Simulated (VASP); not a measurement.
# BaF2 (Fm-3m) in VASP: electric field gradients with r2SCAN

Aim: the electric field gradients of BaF2 with r2SCAN.

Everything below comes from runs of VASP 6.6.1. Logs are shortened: lines on timing, memory, paths and dates and some standing lists are left out, and cuts for length are marked.

## (1) The cell of the first run

The structure is cubic, space group Fm-3m (No. 225). The conventional cell has a = 6.200 Å, b = 6.200 Å, c = 6.200 Å, α = 90.00°, β = 90.00°, γ = 90.00°. Within 3.5 Å of Ba (site symmetry m-3m) lie 8 F at 2.68 Å. F (site symmetry -43m) has 4 Ba at 2.68 Å and 6 F at 3.10 Å within 3.5 Å.

## (2) Electric field gradients, r2SCAN

The input, POSCAR:

```
BaF2
1.0
    0.0000000000      3.1000500000      3.1000500000
    3.1000500000      0.0000000000      3.1000500000
    3.1000500000      3.1000500000      0.0000000000
Ba F
1 2
Direct
    0.0000000000      0.0000000000      0.0000000000
    0.2500000000      0.2500000000      0.2500000000
    0.7500000000      0.7500000000      0.7500000000
```

The input, INCAR.step1:

```
SYSTEM = BaF2
ALGO = Normal ; EDIFF = 1E-5
ENCUT = 1110 ; GGA = PE
GGA_COMPAT = .FALSE. ; ISMEAR = -1
LASPH = .TRUE. ; LCHARG = .FALSE.
LREAL = .FALSE. ; LWAVE = .TRUE.
NBANDS = 19 ; NELM = 120
PREC = Accurate ; SIGMA = 0.02
```

The input, INCAR.step2:

```
SYSTEM = BaF2
ALGO = Normal ; EDIFF = 1E-8
ENCUT = 1110 ; GGA_COMPAT = .FALSE.
ISIF = 2 ; ISMEAR = -1
ISTART = 1 ; LASPH = .TRUE.
LCHARG = .FALSE. ; LEFG = .TRUE.
LMIXTAU = .TRUE. ; LREAL = .FALSE.
LWAVE = .FALSE. ; METAGGA = R2SCAN
NBANDS = 19 ; NELM = 120
PREC = Accurate ; SIGMA = 0.02
```

The input, KPOINTS:

```
k-points
0
G
  7 7 7
  0 0 0
```

Potentials or basis: VASP PAW PBE potentials, release 64 (Ba_sv, F_h).

Run with:

```console
$ cat potpaw_PBE.64/Ba_sv/POTCAR potpaw_PBE.64/F_h/POTCAR > POTCAR
$ cp INCAR.step1 INCAR
$ mpirun -np 1 vasp_std > vasp.out
$ cp INCAR.step2 INCAR
$ mpirun -np 1 vasp_std > vasp.out
```

OUTCAR:

```text
SYSTEM = BaF2
   EDIFF = 1E-8
   ENCUT = 1110
   ISIF = 2
   ISMEAR = -1
   ISTART = 1
   LASPH = .TRUE.
   LREAL = .FALSE.
   METAGGA = R2SCAN
   NELM = 120
   PREC = Accurate

 ion  position               nearest neighbor table
   1  0.000  0.000  0.000-   3 2.68   3 2.68   2 2.68   3 2.68   2 2.68   2 2.68   3 2.68   2 2.68

   2  0.250  0.250  0.250-   1 2.68   1 2.68   1 2.68   1 2.68
   3  0.750  0.750  0.750-   1 2.68   1 2.68   1 2.68   1 2.68

  LATTYP: Found a face centered cubic cell.
 ALAT       =     6.2001000000

  Lattice vectors:

 A1 = (   0.0000000000,   3.1000500000,   3.1000500000)
 A2 = (   3.1000500000,   0.0000000000,   3.1000500000)
 A3 = (   3.1000500000,   3.1000500000,   0.0000000000)

Analysis of symmetry for initial positions (statically):
=====================================================================
 Subroutine PRICEL returns:
 Original cell was already a primitive cell.

 Routine SETGRP: Setting up the symmetry group for a
 face centered cubic supercell.

 Subroutine GETGRP returns: Found 48 space group operations
 (whereof 48 operations were pure point group operations)
 out of a pool of 48 trial point group operations.

The static configuration has the point symmetry O_h .

Analysis of symmetry for dynamics (positions and initial velocities):
=====================================================================
 Subroutine PRICEL returns:
 Original cell was already a primitive cell.

 Routine SETGRP: Setting up the symmetry group for a
 face centered cubic supercell.

 Subroutine GETGRP returns: Found 48 space group operations
 (whereof 48 operations were pure point group operations)
 out of a pool of 48 trial point group operations.

The dynamic configuration has the point symmetry O_h .

 Subroutine INISYM returns: Found 48 space group operations
 (whereof 48 operations are pure point group operations),
 and found     1 'primitive' translations

----------------------------------------------------------------------------------------

                                     Primitive cell

  volume of cell :      59.5849

  direct lattice vectors                    reciprocal lattice vectors
     0.000000000  3.100050000  3.100050000    -0.161287721  0.161287721  0.161287721
     3.100050000  0.000000000  3.100050000     0.161287721 -0.161287721  0.161287721
     3.100050000  3.100050000  0.000000000     0.161287721  0.161287721 -0.161287721

  length of vectors
     4.384132754  4.384132754  4.384132754     0.279358528  0.279358528  0.279358528

  position of ions in fractional coordinates (direct lattice)
     0.000000000  0.000000000  0.000000000
     0.250000000  0.250000000  0.250000000
     0.750000000  0.750000000  0.750000000

  ion indices of the primitive-cell ions
   primitive index   ion index
                 1           1
                 2           2
                 3           3

----------------------------------------------------------------------------------------

 KPOINTS: k-points

Automatic generation of k-mesh.
 Grid dimensions read from file:
 generate k-points for:    7    7    7

 Generating k-lattice:

  Cartesian coordinates                     Fractional coordinates (reciprocal lattice)
    -0.023041103  0.023041103  0.023041103     0.142857143  0.000000000  0.000000000
     0.023041103 -0.023041103  0.023041103     0.000000000  0.142857143  0.000000000
     0.023041103  0.023041103 -0.023041103     0.000000000  0.000000000  0.142857143

  Length of vectors
     0.039908361  0.039908361  0.039908361

  Shift w.r.t. Gamma in fractional coordinates (k-lattice)
     0.000000000  0.000000000  0.000000000

 Subroutine IBZKPT returns following result:
 ===========================================

 Found     20 irreducible k-points:

 Following reciprocal coordinates:
            Coordinates               Weight
  0.000000  0.000000  0.000000      1.000000
  0.142857  0.000000  0.000000      8.000000
  0.285714  0.000000  0.000000      8.000000
  0.428571  0.000000  0.000000      8.000000
  0.142857  0.142857  0.000000      6.000000
  0.285714  0.142857  0.000000     24.000000
[... 12 lines left out ...]
 -0.428571  0.428571  0.142857     24.000000
 -0.285714  0.428571  0.142857     24.000000
   k-points           NKPTS =     20   k-points in BZ     NKDIM =     20   number of bands    NBANDS=     19
   number of dos      NEDOS =    301   number of ions     NIONS =      3
   total plane-waves  NPLWV = 110592
   dimension x,y,z NGX =    48 NGY =   48 NGZ =   48
   dimension x,y,z NGXF=    96 NGYF=   96 NGZF=   96
   ions per type =               1   2
   NGX,Y,Z   is equivalent  to a cutoff of  18.20, 18.20, 18.20 a.u.
   NGXF,Y,Z  is equivalent  to a cutoff of  36.40, 36.40, 36.40 a.u.
 SYSTEM =  BaF2
   PREC   = accura    normal or accurate (medium, high low for compatibility)
   ISTART =      1    job   : 0-new  1-cont  2-samecut
   ICHARG =      0    charge: 1-file 2-atom 10-const
   ISPIN  =      1    spin polarized calculation?
   LNONCOLLINEAR =      F non collinear calculations
   LSORBIT =      F    spin-orbit coupling
   LASPH  =      T    aspherical Exc in radial PAW
   ENCUT  = 1110.0 eV  81.58 Ry    9.03 a.u.  11.91 11.91 11.91*2*pi/ulx,y,z
   NELM   =    120;   NELMIN=  2; NELMDL=  0     # of ELM steps
   EDIFF  = 0.1E-07   stopping-criterion for ELM
   LREAL  =      F    real-space projection
   EDIFFG = 0.1E-06   stopping-criterion for IOM
   NSW    =      0    number of steps for IOM
   IBRION =     -1    ionic relax: 0-MD 1-quasi-New 2-CG
   NFREE  =      0    steps in history (QN), initial steepest desc. (CG)
   ISIF   =      2    stress and relaxation
   ISYM   =      2    0-nonsym 1-usesym 2-fastsym
   POTIM  = 0.5000    time-step for ionic-motion
   TEBEG  =    0.0;   TEEND  =   0.0 temperature during run
   PSTRESS=    0.0 pullay stress
   NELECT =      24.0000    total number of electrons
   NUPDOWN=      -1.0000    fix difference up-down
   EMIN   =  10.00;   EMAX   =-10.00  energy-range for DOS
   EFERMI =   0.00;   METHOD = LEGACY
   ISMEAR =    -1;   SIGMA  =   0.02  broadening in eV -4-tet -1-fermi 0-gaus
   EFERMI_NEDOS =   21; number of points for ismear=-14 and -15
   IALGO  =     38    algorithm
   IMIX   =      4    mixing-type and parameters
     AMIX     =   0.40;   BMIX     =  1.00
     AMIX_MAG =   1.60;   BMIX_MAG =  1.00
  volume/ion in A,a.u.               =      19.86       134.03
  Fermi-wavevector in a.u.,A,eV,Ry     =   1.209019  2.284715 19.888011  1.461728
  Thomas-Fermi vector in A             =   2.344609
   LORBIT       =      0    0 simple, 1 ext, 2 COOP (PROOUT), +10 PAW based schemes
   METAGGA = R2SCAN    functional components
   LHFCALC =     F    Hartree Fock is set to
   AEXX    =    0.0000 exact exchange contribution
   IVDW    =     0    specifies the selected vdW correction
   LEPSILON=     F    determine dielectric tensor
   LRPA    =     F    only Hartree local field effects (RPA)
 non-spin polarized calculation
  energy-cutoff  :     1110.00
  volume of cell :       59.58
 maximum number of plane-waves:      5029
   NGX = 23   NGY = 23   NGZ = 23

 number of electron      23.9999999 magnetization

 Free energy of the ion-electron system (eV)
  ---------------------------------------------------
  ext. energy  EPLUGINS =         0.00000000
  ---------------------------------------------------
  free energy    TOTEN  =       -45.08473021 eV

  energy without entropy =      -45.08473021  energy(sigma->0) =      -45.08473021

 E-fermi :  -1.7768     XC(G=0):  -9.2429

 val. band max:       -2.3225514087   @ k =   0.4286   0.2857   0.1429
 cond. band min:       5.0321889136   @ k =   0.0000   0.0000   0.0000
 fundamental gap:      7.3547403223
 Fermi energy:        -1.7768245902

 k-point     1 :       0.0000    0.0000    0.0000
  band No.  band energies     occupation
      1     -25.9416      2.00000
      2     -22.3931      2.00000
      3     -22.2589      2.00000
      4     -10.2869      2.00000
      5     -10.2869      2.00000
      6     -10.2869      2.00000
[... 11 lines left out ...]
     18       9.9646      0.00000
     19      13.8853      0.00000

 k-point     2 :       0.1429    0.0000    0.0000
  band No.  band energies     occupation
      1     -25.8960      2.00000
      2     -22.4119      2.00000
      3     -22.3133      2.00000
      4     -10.3245      2.00000
      5     -10.3186      2.00000
      6     -10.3186      2.00000
[... 11 lines left out ...]
     18       9.9844      0.00000
     19      13.0229      0.00000

 k-point     3 :       0.2857    0.0000    0.0000
  band No.  band energies     occupation
      1     -25.7874      2.00000
      2     -22.4925      2.00000
      3     -22.4036      2.00000
      4     -10.3992      2.00000
      5     -10.3876      2.00000
      6     -10.3876      2.00000
[... 11 lines left out ...]
     18      10.0555      0.00000
     19      12.0715      0.00000

 k-point     4 :       0.4286    0.0000    0.0000
  band No.  band energies     occupation
      1     -25.6930      2.00000
      2     -22.6031      2.00000
      3     -22.4378      2.00000
      4     -10.4508      2.00000
      5     -10.4408      2.00000
      6     -10.4408      2.00000
[... 319 lines left out ...]
     18      11.1315      0.00000
     19      12.7110      0.00000

 k-point    19 :      -0.4286    0.4286    0.1429
  band No.  band energies     occupation
      1     -25.5990      2.00000
      2     -22.6411      2.00000
      3     -22.5401      2.00000
      4     -10.6748      2.00000
      5     -10.5696      2.00000
      6     -10.2421      2.00000
[... 11 lines left out ...]
     18      11.8145      0.00000
     19      13.3173      0.00000

 k-point    20 :      -0.2857    0.4286    0.1429
  band No.  band energies     occupation
      1     -25.5903      2.00000
      2     -22.6155      2.00000
      3     -22.5793      2.00000
      4     -10.6763      2.00000
      5     -10.4744      2.00000
      6     -10.3534      2.00000
[... 11 lines left out ...]
     18      12.3942      0.00000
     19      13.3724      0.00000

------------------------ aborting loop because EDIFF is reached ----------------------------------------

  FORCE on cell =-STRESS in cart. coord.  units (eV):
  Direction    XX          YY          ZZ          XY          YZ          ZX
  --------------------------------------------------------------------------------------
  -------------------------------------------------------------------------------------
  Total        0.3080229      0.3080229      0.3080229     -0.0000000      0.0000000      0.0000000
  in kB        8.2824253      8.2824253      8.2824253     -0.0000000      0.0000000      0.0000000
  external PRESSURE =       8.2824253 kB  Pullay stress =       0.0000000 kB

 VOLUME and BASIS-vectors are now :
 -----------------------------------------------------------------------------
  energy-cutoff  :     1110.00
  volume of cell :       59.58
      direct lattice vectors                 reciprocal lattice vectors
     0.000000000  3.100050000  3.100050000    -0.161287721  0.161287721  0.161287721
     3.100050000  0.000000000  3.100050000     0.161287721 -0.161287721  0.161287721
     3.100050000  3.100050000  0.000000000     0.161287721  0.161287721 -0.161287721

 POSITION                                       TOTAL-FORCE (eV/Angst)
 -----------------------------------------------------------------------------------
      0.00000      0.00000      0.00000        -0.000000      0.000000     -0.000000
      1.55002      1.55002      1.55002         0.000000     -0.000000      0.000000
      4.65008      4.65008      4.65008        -0.000000     -0.000000     -0.000000
 -----------------------------------------------------------------------------------
    total drift:                               -0.000000     -0.000000      0.000000

  FREE ENERGIE OF THE ION-ELECTRON SYSTEM (eV)
  ---------------------------------------------------
  free  energy   TOTEN  =       -45.0847302069 eV

  energy  without entropy=      -45.0847302069  energy(sigma->0) =      -45.08473021

 Electric field gradients (V/A^2)
---------------------------------------------------------------------
 ion       V_xx      V_yy      V_zz      V_xy      V_xz      V_yz
---------------------------------------------------------------------
   1       0.000    -0.000     0.000    -0.000    -0.000    -0.000
   2      -0.000     0.000    -0.000    -0.005    -0.005    -0.005
   3      -0.000     0.000    -0.000    -0.005    -0.005    -0.005
---------------------------------------------------------------------

 Electric field gradients after diagonalization (V/A^2)
 (convention: |V_zz| > |V_xx| > |V_yy|)
----------------------------------------------------------------------
 ion       V_xx      V_yy      V_zz     asymmetry (V_yy - V_xx)/ V_zz
----------------------------------------------------------------------
   1       0.000     0.000    -0.000       0.000
   2       0.005     0.005    -0.009       0.000
   3       0.005     0.005    -0.009       0.000
----------------------------------------------------------------------

           NMR quadrupolar parameters

 Cq : quadrupolar parameter    Cq=e*Q*V_zz/h
 eta: asymmetry parameters     (V_yy - V_xx)/ V_zz
 Q  : nuclear electric quadrupole moment in mb (millibarn)
----------------------------------------------------------------------
 ion       Cq(MHz)       eta       Q (mb)
----------------------------------------------------------------------
   1      -0.000       0.000       1.000
   2      -0.000       0.000       1.000
   3      -0.000       0.000       1.000
----------------------------------------------------------------------
```

Run time: 4.8 min. Hardware: 1 thread of Intel Xeon Platinum 8488C (Sapphire Rapids), shared host; peak memory 0.4 GiB.

Results:

| Property | Result |
| --- | --- |
| Free energy | -45.0847 eV |
| Pressure | 0.8 GPa |
| Band gap on the k mesh | 7.35 eV (least direct gap 7.42 eV) |
| Largest electric field gradient by atom | under 0.05 V/Å² on every atom |

Caveat: the PAW data sets were made with another functional, which shifts forces and pressure a little; spin-orbit coupling is left out, which moves the levels of the heavy elements; an odd mesh through Γ misses points on the zone boundary, where band edges can lie.
